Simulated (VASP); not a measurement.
# Cu3N (Pm-3m) in VASP: single point with PBE

Aim: the single point of Cu3N with PBE.

All numbers are computed with VASP 6.6.1; they aren't measurements. Logs are shortened: lines on timing, memory, paths and dates and some standing lists are left out, and cuts for length are marked.

## Step 1: The cell of the first run

Symmetry: Pm-3m, No. 221, cubic system. Conventional cell: a = 3.807 Å, b = 3.807 Å, c = 3.807 Å, α = 90.00°, β = 90.00°, γ = 90.00°. Within 2.5 Å of Cu (site symmetry 4/mmm) lie 2 N at 1.90 Å. N (site symmetry m-3m) has 6 Cu at 1.90 Å within 2.5 Å.

## Step 2: Single point, PBE

Input file INCAR:

```
SYSTEM = Cu3N
ALGO     = Normal         ! electronic algorithm
EDIFF    = 1E-6           ! SCF threshold, eV
ENCUT    = 600            ! plane-wave cutoff, eV
GGA      = PE             ! functional
GGA_COMPAT= .FALSE.      
ISIF     = 2              ! what is computed and relaxed
ISMEAR   = -1             ! smearing method
LASPH    = .TRUE.         ! aspherical terms in the spheres
LCHARG   = .FALSE.        ! write CHGCAR
LREAL    = .FALSE.        ! projectors in reciprocal space
LWAVE    = .FALSE.        ! write WAVECAR
NBANDS   = 27             ! bands
NELM     = 120            ! most SCF steps
PREC     = Accurate       ! precision mode
SIGMA    = 0.02           ! smearing width, eV
```

Input file KPOINTS:

```
k-points
0
G
  4 4 4
  0 0 0
```

Input file POSCAR:

```
Cu3N
1.0
    3.8070000000      0.0000000000      0.0000000000
    0.0000000000      3.8070000000      0.0000000000
    0.0000000000      0.0000000000      3.8070000000
Cu N
3 1
Direct
    0.5000000000      0.0000000000      0.0000000000
    0.0000000000      0.5000000000      0.0000000000
    0.0000000000      0.0000000000      0.5000000000
    0.0000000000      0.0000000000      0.0000000000
```

Potentials or basis: VASP PAW PBE potentials, release 64 (Cu, N).

The run is started by

```
$ cat potpaw_PBE.64/Cu/POTCAR potpaw_PBE.64/N/POTCAR > POTCAR
$ mpirun -np 1 vasp_std > vasp.out
```

OUTCAR:

```text
SYSTEM = Cu3N
   EDIFF = 1E-6
   ENCUT = 600
   GGA = PE
   ISIF = 2
   ISMEAR = -1
   LASPH = .TRUE.
   LREAL = .FALSE.
   NELM = 120
   PREC = Accurate

 ion  position               nearest neighbor table
   1  0.500  0.000  0.000-   4 1.90   4 1.90   2 2.69   3 2.69   2 2.69   2 2.69   3 2.69   3 2.69
                             3 2.69   2 2.69
   2  0.000  0.500  0.000-   4 1.90   4 1.90   1 2.69   3 2.69   1 2.69   3 2.69   3 2.69   3 2.69
                             1 2.69   1 2.69
   3  0.000  0.000  0.500-   4 1.90   4 1.90   1 2.69   1 2.69   2 2.69   2 2.69   2 2.69   2 2.69
                             1 2.69   1 2.69
   4  0.000  0.000  0.000-   1 1.90   2 1.90   3 1.90   3 1.90   2 1.90   1 1.90

  LATTYP: Found a simple cubic cell.
 ALAT       =     3.8070000000

  Lattice vectors:

 A1 = (   3.8070000000,   0.0000000000,   0.0000000000)
 A2 = (   0.0000000000,   3.8070000000,   0.0000000000)
 A3 = (   0.0000000000,   0.0000000000,   3.8070000000)

Analysis of symmetry for initial positions (statically):
=====================================================================
 Subroutine PRICEL returns:
 Original cell was already a primitive cell.

 Routine SETGRP: Setting up the symmetry group for a
 simple cubic supercell.

 Subroutine GETGRP returns: Found 48 space group operations
 (whereof 48 operations were pure point group operations)
 out of a pool of 48 trial point group operations.

The static configuration has the point symmetry O_h .

Analysis of symmetry for dynamics (positions and initial velocities):
=====================================================================
 Subroutine PRICEL returns:
 Original cell was already a primitive cell.

 Routine SETGRP: Setting up the symmetry group for a
 simple cubic supercell.

 Subroutine GETGRP returns: Found 48 space group operations
 (whereof 48 operations were pure point group operations)
 out of a pool of 48 trial point group operations.

The dynamic configuration has the point symmetry O_h .

 Subroutine INISYM returns: Found 48 space group operations
 (whereof 48 operations are pure point group operations),
 and found     1 'primitive' translations

----------------------------------------------------------------------------------------

                                     Primitive cell

  volume of cell :      55.1758

  direct lattice vectors                    reciprocal lattice vectors
     3.807000000  0.000000000  0.000000000     0.262674022  0.000000000  0.000000000
     0.000000000  3.807000000  0.000000000     0.000000000  0.262674022  0.000000000
     0.000000000  0.000000000  3.807000000     0.000000000  0.000000000  0.262674022

  length of vectors
     3.807000000  3.807000000  3.807000000     0.262674022  0.262674022  0.262674022

  position of ions in fractional coordinates (direct lattice)
     0.500000000  0.000000000  0.000000000
     0.000000000  0.500000000  0.000000000
     0.000000000  0.000000000  0.500000000
     0.000000000  0.000000000  0.000000000

  ion indices of the primitive-cell ions
   primitive index   ion index
                 1           1
                 2           2
                 3           3
                 4           4

----------------------------------------------------------------------------------------

 KPOINTS: k-points

Automatic generation of k-mesh.
 Grid dimensions read from file:
 generate k-points for:    4    4    4

 Generating k-lattice:

  Cartesian coordinates                     Fractional coordinates (reciprocal lattice)
     0.065668505  0.000000000  0.000000000     0.250000000  0.000000000  0.000000000
     0.000000000  0.065668505  0.000000000     0.000000000  0.250000000  0.000000000
     0.000000000  0.000000000  0.065668505     0.000000000  0.000000000  0.250000000

  Length of vectors
     0.065668505  0.065668505  0.065668505

  Shift w.r.t. Gamma in fractional coordinates (k-lattice)
     0.000000000  0.000000000  0.000000000

 Subroutine IBZKPT returns following result:
 ===========================================

 Found     10 irreducible k-points:

 Following reciprocal coordinates:
            Coordinates               Weight
  0.000000  0.000000  0.000000      1.000000
  0.250000  0.000000  0.000000      6.000000
  0.500000  0.000000  0.000000      3.000000
  0.250000  0.250000  0.000000     12.000000
  0.500000  0.250000  0.000000     12.000000
  0.500000  0.500000  0.000000      3.000000
  0.250000  0.250000  0.250000      8.000000
  0.500000  0.250000  0.250000     12.000000
  0.500000  0.500000  0.250000      6.000000
  0.500000  0.500000  0.500000      1.000000
   k-points           NKPTS =     10   k-points in BZ     NKDIM =     10   number of bands    NBANDS=     27
   number of dos      NEDOS =    301   number of ions     NIONS =      4
   total plane-waves  NPLWV =  27000
   dimension x,y,z NGX =    30 NGY =   30 NGZ =   30
   dimension x,y,z NGXF=    60 NGYF=   60 NGZF=   60
   ions per type =               3   1
   NGX,Y,Z   is equivalent  to a cutoff of  13.10, 13.10, 13.10 a.u.
   NGXF,Y,Z  is equivalent  to a cutoff of  26.20, 26.20, 26.20 a.u.
 SYSTEM =  Cu3N
   PREC   = accura    normal or accurate (medium, high low for compatibility)
   ISTART =      0    job   : 0-new  1-cont  2-samecut
   ICHARG =      2    charge: 1-file 2-atom 10-const
   ISPIN  =      1    spin polarized calculation?
   LNONCOLLINEAR =      F non collinear calculations
   LSORBIT =      F    spin-orbit coupling
   LASPH  =      T    aspherical Exc in radial PAW
   ENCUT  =  600.0 eV  44.10 Ry    6.64 a.u.   7.60  7.60  7.60*2*pi/ulx,y,z
   NELM   =    120;   NELMIN=  2; NELMDL= -5     # of ELM steps
   EDIFF  = 0.1E-05   stopping-criterion for ELM
   LREAL  =      F    real-space projection
   EDIFFG = 0.1E-04   stopping-criterion for IOM
   NSW    =      0    number of steps for IOM
   IBRION =     -1    ionic relax: 0-MD 1-quasi-New 2-CG
   NFREE  =      0    steps in history (QN), initial steepest desc. (CG)
   ISIF   =      2    stress and relaxation
   ISYM   =      2    0-nonsym 1-usesym 2-fastsym
   POTIM  = 0.5000    time-step for ionic-motion
   TEBEG  =    0.0;   TEEND  =   0.0 temperature during run
   PSTRESS=    0.0 pullay stress
   NELECT =      38.0000    total number of electrons
   NUPDOWN=      -1.0000    fix difference up-down
   EMIN   =  10.00;   EMAX   =-10.00  energy-range for DOS
   EFERMI =   0.00;   METHOD = LEGACY
   ISMEAR =    -1;   SIGMA  =   0.02  broadening in eV -4-tet -1-fermi 0-gaus
   EFERMI_NEDOS =   21; number of points for ismear=-14 and -15
   IALGO  =     38    algorithm
   IMIX   =      4    mixing-type and parameters
     AMIX     =   0.40;   BMIX     =  1.00
     AMIX_MAG =   1.60;   BMIX_MAG =  1.00
  volume/ion in A,a.u.               =      13.79        93.09
  Fermi-wavevector in a.u.,A,eV,Ry     =   1.445728  2.732029 28.437924  2.090128
  Thomas-Fermi vector in A             =   2.563877
   LORBIT       =      0    0 simple, 1 ext, 2 COOP (PROOUT), +10 PAW based schemes
   GGA     = PE    functional components
   LHFCALC =     F    Hartree Fock is set to
   AEXX    =    0.0000 exact exchange contribution
   IVDW    =     0    specifies the selected vdW correction
   LEPSILON=     F    determine dielectric tensor
   LRPA    =     F    only Hartree local field effects (RPA)
 non-spin polarized calculation
  energy-cutoff  :      600.00
  volume of cell :       55.18
 maximum number of plane-waves:      1856
   NGX = 15   NGY = 15   NGZ = 15

 number of electron      37.9999955 magnetization

 Free energy of the ion-electron system (eV)
  ---------------------------------------------------
  ext. energy  EPLUGINS =         0.00000000
  ---------------------------------------------------
  free energy    TOTEN  =       -18.32487528 eV

  energy without entropy =      -18.32456111  energy(sigma->0) =      -18.32471819

 E-fermi :   5.0934     XC(G=0): -10.8127

 val. band max:        5.0115359099   @ k =   0.5000   0.5000   0.5000
 cond. band min:       5.1752314197   @ k =   0.5000   0.5000   0.0000
 fundamental gap:      0.1636955098
 Fermi energy:         5.0933836049

 k-point     1 :       0.0000    0.0000    0.0000
  band No.  band energies     occupation
      1     -11.8577      2.00000
      2      -0.2826      2.00000
      3       0.2185      2.00000
      4       0.2185      2.00000
      5       0.2185      2.00000
      6       1.1251      2.00000
[... 19 lines left out ...]
     26      17.2633      0.00000
     27      17.2638      0.00000

 k-point     2 :       0.2500    0.0000    0.0000
  band No.  band energies     occupation
      1     -11.6562      2.00000
      2      -1.4562      2.00000
      3      -0.2263      2.00000
      4      -0.2263      2.00000
      5       0.3110      2.00000
      6       1.1827      2.00000
[... 19 lines left out ...]
     26      14.7835      0.00000
     27      15.4646      0.00000

 k-point     3 :       0.5000    0.0000    0.0000
  band No.  band energies     occupation
      1     -11.4337      2.00000
      2      -2.5008      2.00000
      3      -0.5010      2.00000
      4      -0.5010      2.00000
      5       1.1074      2.00000
      6       1.2457      2.00000
[... 19 lines left out ...]
     26      14.2632      0.00000
     27      14.2632      0.00000

 k-point     4 :       0.2500    0.2500    0.0000
  band No.  band energies     occupation
      1     -11.4530      2.00000
      2      -1.5729      2.00000
      3      -1.5483      2.00000
      4      -0.5427      2.00000
      5       0.7416      2.00000
      6       1.4604      2.00000
[... 19 lines left out ...]
     26      14.5961      0.00000
     27      15.8494      0.00000

 k-point     5 :       0.5000    0.2500    0.0000
  band No.  band energies     occupation
      1     -11.2279      2.00000
      2      -2.5530      2.00000
      3      -1.6659      2.00000
      4      -0.7726      2.00000
      5       1.4533      2.00000
      6       1.5980      2.00000
[... 19 lines left out ...]
     26      15.0475      0.00000
     27      15.4000      0.00000

 k-point     6 :       0.5000    0.5000    0.0000
  band No.  band energies     occupation
      1     -10.9995      2.00000
      2      -2.6061      2.00000
      3      -2.6061      2.00000
      4      -0.9810      2.00000
      5       1.8451      2.00000
      6       1.8451      2.00000
[... 19 lines left out ...]
     26      15.9816      0.00000
     27      17.2749      0.00000

 k-point     7 :       0.2500    0.2500    0.2500
  band No.  band energies     occupation
      1     -11.2473      2.00000
      2      -1.6994      2.00000
      3      -1.6994      2.00000
      4      -1.6633      2.00000
      5       1.1028      2.00000
      6       1.6893      2.00000
[... 19 lines left out ...]
     26      15.8885      0.00000
     27      16.9648      0.00000

 k-point     8 :       0.5000    0.2500    0.2500
  band No.  band energies     occupation
      1     -11.0190      2.00000
      2      -2.6229      2.00000
      3      -1.8320      2.00000
      4      -1.7739      2.00000
      5       1.6146      2.00000
      6       1.6703      2.00000
[... 19 lines left out ...]
     26      14.6517      0.00000
     27      18.4202      0.00000

 k-point     9 :       0.5000    0.5000    0.2500
  band No.  band energies     occupation
      1     -10.7863      2.00000
      2      -2.6909      2.00000
      3      -2.6909      2.00000
      4      -1.9251      2.00000
      5       1.5407      2.00000
      6       1.9084      2.00000
[... 19 lines left out ...]
     26      13.0130      0.00000
     27      17.6219      0.00000

 k-point    10 :       0.5000    0.5000    0.5000
  band No.  band energies     occupation
      1     -10.5479      2.00000
      2      -2.7710      2.00000
      3      -2.7710      2.00000
      4      -2.7710      2.00000
      5       1.3672      2.00000
      6       2.0016      2.00000
[... 19 lines left out ...]
     26      13.0572      0.00000
     27      15.7341      0.00000

------------------------ aborting loop because EDIFF is reached ----------------------------------------

  FORCE on cell =-STRESS in cart. coord.  units (eV):
  Direction    XX          YY          ZZ          XY          YZ          ZX
  --------------------------------------------------------------------------------------
  -------------------------------------------------------------------------------------
  Total        1.1868066      1.1868066      1.1868066     -0.0000000     -0.0000000     -0.0000000
  in kB       34.4621136     34.4621136     34.4621136     -0.0000000     -0.0000000     -0.0000000
  external PRESSURE =      34.4621136 kB  Pullay stress =       0.0000000 kB

 VOLUME and BASIS-vectors are now :
 -----------------------------------------------------------------------------
  energy-cutoff  :      600.00
  volume of cell :       55.18
      direct lattice vectors                 reciprocal lattice vectors
     3.807000000  0.000000000  0.000000000     0.262674022  0.000000000  0.000000000
     0.000000000  3.807000000  0.000000000     0.000000000  0.262674022  0.000000000
     0.000000000  0.000000000  3.807000000     0.000000000  0.000000000  0.262674022

 POSITION                                       TOTAL-FORCE (eV/Angst)
 -----------------------------------------------------------------------------------
      1.90350      0.00000      0.00000         0.000000      0.000000      0.000000
      0.00000      1.90350      0.00000         0.000000      0.000000      0.000000
      0.00000      0.00000      1.90350         0.000000      0.000000      0.000000
      0.00000      0.00000      0.00000         0.000000      0.000000      0.000000
 -----------------------------------------------------------------------------------
    total drift:                                0.000000      0.000000      0.000000

  FREE ENERGIE OF THE ION-ELECTRON SYSTEM (eV)
  ---------------------------------------------------
  free  energy   TOTEN  =       -18.3248752819 eV

  energy  without entropy=      -18.3245611065  energy(sigma->0) =      -18.32471819
```

It took 21 s on 1 thread of AMD EPYC 7R13 (Zen 3), shared host; peak memory 0.14 GiB.

What came out:

```
Free energy            : -18.3249 eV
Pressure               : 3.4 GPa
Band gap on the k mesh : 0.16 eV (least direct gap 0.70 eV)
```

Caveat: the cell stands under pressure; semilocal functionals underestimate gaps, and a narrow one can read as zero. A k mesh can miss the band edges.
